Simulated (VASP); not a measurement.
# Mn (P6_3/mmc) in VASP: further runs

Runs on Mn. Level: LDA. Tasks: single point.

Program: VASP 6.6.1. These are calculated values, not measurements. Logs are shortened: lines on timing, memory, paths and dates and some standing lists are left out, and cuts for length are marked.

### Step 1. The cell of the first run

Symmetry: P6_3/mmc, No. 194, hexagonal system. The conventional cell has a = 2.434 Å, b = 2.434 Å, c = 7.838 Å, α = 90.00°, β = 90.00°, γ = 120.00°. Within 3.2 Å of Mn (site symmetry -3m) lie 12 Mn at 2.41 to 2.43 Å. Mn (site symmetry -6m2) has 12 Mn at 2.41 to 2.43 Å within 3.2 Å.

### Step 2. Single point, LDA

The input, INCAR:

```
ALGO = Normal
EDIFF = 1E-6
ENCUT = 520
ISIF = 2
ISMEAR = -1
LASPH = T
LCHARG = F
LREAL = F
LWAVE = F
NBANDS = 34
NELM = 80
PREC = Accurate
SIGMA = 0.1
```

The input, KPOINTS:

```
k-points
0
Gamma
  14 14 4
```

The input, POSCAR:

```
Mn
1.0
    2.4340047625      0.0000000000      0.0000000000
   -1.2170023812      2.1079099573      0.0000000000
    0.0000000000      0.0000000000      7.8377764739
Mn
4
Direct
    1.0000000000      0.0000000000      1.0000000000
    1.0000000000      1.0000000000      0.5000000000
    0.3333333333      0.6666666667      0.2500000000
    0.6666666667      0.3333333333      0.7500000000
```

Potentials or basis: VASP PAW LDA potentials, release 64 (Mn_pv).

Run with:

```
$ cat potpaw_LDA.64/Mn_pv/POTCAR > POTCAR
$ mpirun -np 1 vasp_std > vasp.out
```

OUTCAR:

```text
EDIFF = 1E-6
   ENCUT = 520
   ISIF = 2
   ISMEAR = -1
   LASPH = T
   LREAL = F
   NELM = 80
   PREC = Accurate

 ion  position               nearest neighbor table
   1  0.000  0.000  0.000-   3 2.41   4 2.41   4 2.41   3 2.41   4 2.41   3 2.41
   2  0.000  0.000  0.500-   3 2.41   4 2.41   4 2.41   3 2.41   4 2.41   3 2.41
   3  0.333  0.667  0.250-   1 2.41   2 2.41   1 2.41   2 2.41   1 2.41   2 2.41
   4  0.667  0.333  0.750-   1 2.41   2 2.41   1 2.41   2 2.41   1 2.41   2 2.41

  LATTYP: Found a hexagonal cell.
 ALAT       =     2.4340047625
 C/A-ratio  =     3.2201155046

  Lattice vectors:

 A1 = (   2.4340047625,   0.0000000000,   0.0000000000)
 A2 = (  -1.2170023812,   2.1079099573,   0.0000000000)
 A3 = (   0.0000000000,   0.0000000000,   7.8377764739)

Analysis of symmetry for initial positions (statically):
=====================================================================
 Subroutine PRICEL returns:
 Original cell was already a primitive cell.

 Routine SETGRP: Setting up the symmetry group for a
 hexagonal supercell.

 Subroutine GETGRP returns: Found 24 space group operations
 (whereof 12 operations were pure point group operations)
 out of a pool of 24 trial point group operations.

The static configuration has the point symmetry D_3d.
 The point group associated with its full space group is D_6h.

Analysis of symmetry for dynamics (positions and initial velocities):
=====================================================================
 Subroutine PRICEL returns:
 Original cell was already a primitive cell.

 Routine SETGRP: Setting up the symmetry group for a
 hexagonal supercell.

 Subroutine GETGRP returns: Found 24 space group operations
 (whereof 12 operations were pure point group operations)
 out of a pool of 24 trial point group operations.

The dynamic configuration has the point symmetry D_3d.
 The point group associated with its full space group is D_6h.

 Subroutine INISYM returns: Found 24 space group operations
 (whereof 12 operations are pure point group operations),
 and found     1 'primitive' translations

----------------------------------------------------------------------------------------

                                     Primitive cell

  volume of cell :      40.2130

  direct lattice vectors                    reciprocal lattice vectors
     2.434004762  0.000000000  0.000000000     0.410845540  0.237201783  0.000000000
[... 84 lines left out ...]
   ISPIN  =      1    spin polarized calculation?
   LNONCOLLINEAR =      F non collinear calculations
   LSORBIT =      F    spin-orbit coupling
   LASPH  =      T    aspherical Exc in radial PAW
   ENCUT  =  520.0 eV  38.22 Ry    6.18 a.u.   4.53  4.53 14.57*2*pi/ulx,y,z
   NELM   =     80;   NELMIN=  2; NELMDL= -5     # of ELM steps
   EDIFF  = 0.1E-05   stopping-criterion for ELM
   LREAL  =      F    real-space projection
   EDIFFG = 0.1E-04   stopping-criterion for IOM
   NSW    =      0    number of steps for IOM
   IBRION =     -1    ionic relax: 0-MD 1-quasi-New 2-CG
   NFREE  =      0    steps in history (QN), initial steepest desc. (CG)
   ISIF   =      2    stress and relaxation
   ISYM   =      2    0-nonsym 1-usesym 2-fastsym
   POTIM  = 0.5000    time-step for ionic-motion
   TEBEG  =    0.0;   TEEND  =   0.0 temperature during run
   PSTRESS=    0.0 pullay stress
   NELECT =      52.0000    total number of electrons
   NUPDOWN=      -1.0000    fix difference up-down
   EMIN   =  10.00;   EMAX   =-10.00  energy-range for DOS
   EFERMI =   0.00;   METHOD = LEGACY
   ISMEAR =    -1;   SIGMA  =   0.10  broadening in eV -4-tet -1-fermi 0-gaus
   EFERMI_NEDOS =   21; number of points for ismear=-14 and -15
   IALGO  =     38    algorithm
   IMIX   =      4    mixing-type and parameters
     AMIX     =   0.40;   BMIX     =  1.00
     AMIX_MAG =   1.60;   BMIX_MAG =  1.00
  volume/ion in A,a.u.               =      10.05        67.84
  Fermi-wavevector in a.u.,A,eV,Ry     =   1.783558  3.370435 43.281194  3.181078
  Thomas-Fermi vector in A             =   2.847721
   LORBIT       =      0    0 simple, 1 ext, 2 COOP (PROOUT), +10 PAW based schemes
   GGA     = CA    functional components
   LHFCALC =     F    Hartree Fock is set to
   AEXX    =    0.0000 exact exchange contribution
   IVDW    =     0    specifies the selected vdW correction
   LEPSILON=     F    determine dielectric tensor
   LRPA    =     F    only Hartree local field effects (RPA)
 non-spin polarized calculation
  energy-cutoff  :      520.00
  volume of cell :       40.21
 maximum number of plane-waves:      1110
   NGX =  9   NGY =  9   NGZ = 29

 number of electron      52.0000008 magnetization

 Free energy of the ion-electron system (eV)
  ---------------------------------------------------
  ext. energy  EPLUGINS =         0.00000000
  ---------------------------------------------------
  free energy    TOTEN  =       -40.67530575 eV

  energy without entropy =      -40.51421809  energy(sigma->0) =      -40.59476192

 E-fermi :  11.2144     XC(G=0): -14.7817

 val. band max:       11.2013335538   @ k =   0.2857   0.1429   0.0000
 cond. band min:      11.2148127799   @ k =   0.1429   0.1429   0.5000
 fundamental gap:      0.0134792260
 Fermi energy:        11.2143775779

 k-point     1 :       0.0000    0.0000    0.0000
  band No.  band energies     occupation
      1     -36.8624      2.00000
      2     -36.4077      2.00000
      3     -36.3329      2.00000
      4     -36.0055      2.00000
      5     -36.0055      2.00000
      6     -35.9410      2.00000
[... 877 lines left out ...]
     33      17.8308      0.00000
     34      18.4702      0.00000

 [... further k-points ...]
[... 5 lines left out ...]
  --------------------------------------------------------------------------------------
  -------------------------------------------------------------------------------------
  Total        0.1230493      0.1230493      0.0917198      0.0000000     -0.0000000      0.0000000
  in kB        4.9025662      4.9025662      3.6543271      0.0000000     -0.0000000      0.0000000
  external PRESSURE =       4.4864865 kB  Pullay stress =       0.0000000 kB

 VOLUME and BASIS-vectors are now :
 -----------------------------------------------------------------------------
  energy-cutoff  :      520.00
  volume of cell :       40.21
      direct lattice vectors                 reciprocal lattice vectors
     2.434004762  0.000000000  0.000000000     0.410845540  0.237201783  0.000000000
    -1.217002381  2.107909957  0.000000000     0.000000000  0.474403566  0.000000000
     0.000000000  0.000000000  7.837776474     0.000000000  0.000000000  0.127587206

 POSITION                                       TOTAL-FORCE (eV/Angst)
 -----------------------------------------------------------------------------------
      0.00000      0.00000      0.00000         0.000000     -0.000000      0.000000
      0.00000      0.00000      3.91889         0.000000     -0.000000      0.000000
     -0.00000      1.40527      1.95944        -0.000000      0.000000      0.000000
      1.21700      0.70264      5.87833         0.000000     -0.000000     -0.000000
 -----------------------------------------------------------------------------------
    total drift:                                0.000000     -0.000000      0.000000

  FREE ENERGIE OF THE ION-ELECTRON SYSTEM (eV)
  ---------------------------------------------------
  free  energy   TOTEN  =       -40.6753057532 eV

  energy  without entropy=      -40.5142180860  energy(sigma->0) =      -40.59476192
```

stdout:

```text
POSCAR found type information on POSCAR Mn
 POSCAR found :  1 types and       4 ions
 scaLAPACK will be used
 LDA part: xc-table for (Slater(with rela. corr.)+CA(PZ))
 , standard interpolation
 POSCAR, INCAR and KPOINTS ok, starting setup
 FFT: planning ... GRIDC
 FFT: planning ... GRID_SOFT
 FFT: planning ... GRID
 WAVECAR not read
 entering main loop
```

Wall time 71 s (1 thread of AMD EPYC 7R43 (Zen 3), shared host); peak memory 0.14 GiB.

What came out:

```
Free energy            : -40.6753 eV
Pressure               : 0.4 GPa
Band gap on the k mesh : zero (band 26 reaches 12.76 eV, above the bottom of band 27 at 10.35 eV)
```

Levels at points of the mesh, in eV from the Fermi level:
| k point | band 24 | band 25 | band 26 | band 27 | band 28 | band 29 |
| --- | --- | --- | --- | --- | --- | --- |
| (0.00, 0.00, 0.00) | -0.86 | -0.86 | -0.78 | -0.78 | 0.24 | 0.24 |
| (0.50, 0.00, 0.00) | 0.10 | 0.11 | 1.54 | 1.91 | 1.92 | 2.03 |
| (0.00, 0.00, 0.50) | -1.01 | -1.01 | -1.01 | -0.59 | -0.59 | 0.53 |
| (0.50, 0.00, 0.50) | -0.39 | 0.29 | 0.29 | 1.41 | 1.41 | 1.95 |

Caveat: the run has no spin polarisation.

### Step 3. Single point, LDA (volume scaled by 0.88)

The input, INCAR:

```
ALGO = Normal ; EDIFF = 1E-7
ENCUT = 520 ; GGA = CA
ISIF = 2 ; ISMEAR = -1
LASPH = True ; LCHARG = True
LELF = True ; LREAL = False
LVHAR = True ; LWAVE = False
NBANDS = 34 ; NELM = 80
PREC = Accurate ; SIGMA = 0.1
```

The input, KPOINTS:

```
k-points
0
Gamma
  17 17 5
```

The input, POSCAR:

```
Mn
1.0
    2.3324677502      0.0000000000      0.0000000000
   -1.1662338751      2.0199763252      0.0000000000
    0.0000000000      0.0000000000      7.5108155665
Mn
4
Direct
    1.0000000000      0.0000000000      1.0000000000
    1.0000000000      1.0000000000      0.5000000000
    0.3333333333      0.6666666667      0.2500000000
    0.6666666667      0.3333333333      0.7500000000
```

Potentials or basis: VASP PAW LDA potentials, release 64 (Mn_pv).

Run with:

```
$ cat potpaw_LDA.64/Mn_pv/POTCAR > POTCAR
$ mpirun -np 1 vasp_std > vasp.out
```

It took 95 s on 1 thread of AMD EPYC 7R43 (Zen 3), shared host; peak memory 0.16 GiB.

Results (log left out):

```
Free energy            : -39.9054 eV
Pressure               : 56.8 GPa
Band gap on the k mesh : zero (band 26 reaches 15.05 eV, above the bottom of band 27 at 12.23 eV)
```

Stress tensor (GPa, compression positive):
```
56.98  0.00  0.00
 0.00 56.98  0.00
 0.00  0.00 56.59
```

Levels at points of the mesh, in eV from the Fermi level:
```csv
k point,band 24,band 25,band 26,band 27,band 28,band 29
"(0.00, 0.00, 0.00)",-1.07,-1.07,-0.96,-0.96,0.26,0.26
```

Caveat: the run has no spin polarisation. Spin polarisation is off, so any magnetic state and its effect on volume and gap are missing.

### Step 4. Single point, LDA (volume scaled by 0.92)

The input, INCAR:

```
PREC = Accurate
ENCUT = 520
EDIFF = 1E-6
ISMEAR = -1
SIGMA = 0.1
LREAL = F
LASPH = T
NELM = 100
ALGO = Normal
ISIF = 2
LWAVE = F
LCHARG = T
GGA = CA
LELF = T
LVHAR = T
NBANDS = 34
```

The input, KPOINTS:

```
regular mesh
0
Gamma
  17 17 5
```

The input, POSCAR:

```
Mn
1.0
    2.3672858350      0.0000000000      0.0000000000
   -1.1836429175      2.0501296711      0.0000000000
    0.0000000000      0.0000000000      7.6229338209
Mn
4
Direct
    1.0000000000      0.0000000000      1.0000000000
    1.0000000000      1.0000000000      0.5000000000
    0.3333333333      0.6666666667      0.2500000000
    0.6666666667      0.3333333333      0.7500000000
```

Potentials or basis: VASP PAW LDA potentials, release 64 (Mn_pv).

Run with:

```
$ cat potpaw_LDA.64/Mn_pv/POTCAR > POTCAR
$ mpirun -np 1 vasp_std > vasp.out
```

OUTCAR:

```text
PREC = Accurate
   ENCUT = 520
   EDIFF = 1E-6
   ISMEAR = -1
   LREAL = F
   LASPH = T
   NELM = 100
   ISIF = 2
   GGA = CA

 ion  position               nearest neighbor table
   1  0.000  0.000  0.000-   3 2.35   4 2.35   3 2.35   4 2.35   4 2.35   3 2.35
   2  0.000  0.000  0.500-   3 2.35   4 2.35   3 2.35   4 2.35   4 2.35   3 2.35
   3  0.333  0.667  0.250-   1 2.35   2 2.35   1 2.35   2 2.35   1 2.35   2 2.35
   4  0.667  0.333  0.750-   1 2.35   2 2.35   1 2.35   2 2.35   1 2.35   2 2.35

  LATTYP: Found a hexagonal cell.
 ALAT       =     2.3672858350
 C/A-ratio  =     3.2201155045
[... 1081 lines left out ...]

 [... further k-points ...]
[... 5 lines left out ...]
  --------------------------------------------------------------------------------------
  -------------------------------------------------------------------------------------
  Total        7.7843364      7.7843364      7.7148000      0.0000000     -0.0000000      0.0000000
  in kB      337.1149398    337.1149398    334.1035390      0.0000000     -0.0000000      0.0000000
  external PRESSURE =     336.1111395 kB  Pullay stress =       0.0000000 kB

 VOLUME and BASIS-vectors are now :
 -----------------------------------------------------------------------------
  energy-cutoff  :      520.00
  volume of cell :       37.00
      direct lattice vectors                 reciprocal lattice vectors
     2.367285835  0.000000000  0.000000000     0.422424696  0.243887012  0.000000000
    -1.183642918  2.050129671  0.000000000     0.000000000  0.487774024  0.000000000
     0.000000000  0.000000000  7.622933821     0.000000000  0.000000000  0.131183088

 POSITION                                       TOTAL-FORCE (eV/Angst)
 -----------------------------------------------------------------------------------
      0.00000      0.00000      0.00000         0.000000      0.000000     -0.000000
      0.00000      0.00000      3.81147         0.000000      0.000000     -0.000000
     -0.00000      1.36675      1.90573         0.000000     -0.000000      0.000000
      1.18364      0.68338      5.71720        -0.000000     -0.000000      0.000000
 -----------------------------------------------------------------------------------
    total drift:                                0.000000     -0.000000      0.000000

  FREE ENERGIE OF THE ION-ELECTRON SYSTEM (eV)
  ---------------------------------------------------
  free  energy   TOTEN  =       -40.3572167271 eV

  energy  without entropy=      -40.2187856069  energy(sigma->0) =      -40.28800117
```

Wall time 90 s (1 thread of AMD EPYC 7R43 (Zen 3), shared host); peak memory 0.16 GiB.

Results:

| Property | Result |
| --- | --- |
| Free energy | -40.3572 eV |
| Pressure | 33.6 GPa |
| Band gap on the k mesh | zero (band 26 reaches 14.16 eV, above the bottom of band 27 at 11.52 eV) |

Stress tensor (GPa, compression positive):
```
33.71  0.00  0.00
 0.00 33.71  0.00
 0.00  0.00 33.41
```

Caveat: the run has no spin polarisation.

### Step 5. The runs side by side

```csv
cell,k mesh,gap on the mesh (eV),pressure (GPa)
"a = 2.434, b = 2.434, c = 7.838 Å, angles 90.0, 90.0, 120.0°, 4 atoms",14 × 14 × 4,none,0.4
"a = 2.332, b = 2.332, c = 7.511 Å, angles 90.0, 90.0, 120.0°, 4 atoms",17 × 17 × 5,none,56.8
"a = 2.367, b = 2.367, c = 7.623 Å, angles 90.0, 90.0, 120.0°, 4 atoms",17 × 17 × 5,none,33.6
```

Alike in all rows: task single point; level LDA; potentials or basis VASP PAW LDA potentials, release 64 (Mn_pv); no spin polarisation; cutoff (eV) 520; smearing fermi-dirac 0.1 eV.

Caveats: the run has no spin polarisation.

Total energies depend on the potentials used, so only differences within one code and one set of settings carry meaning.
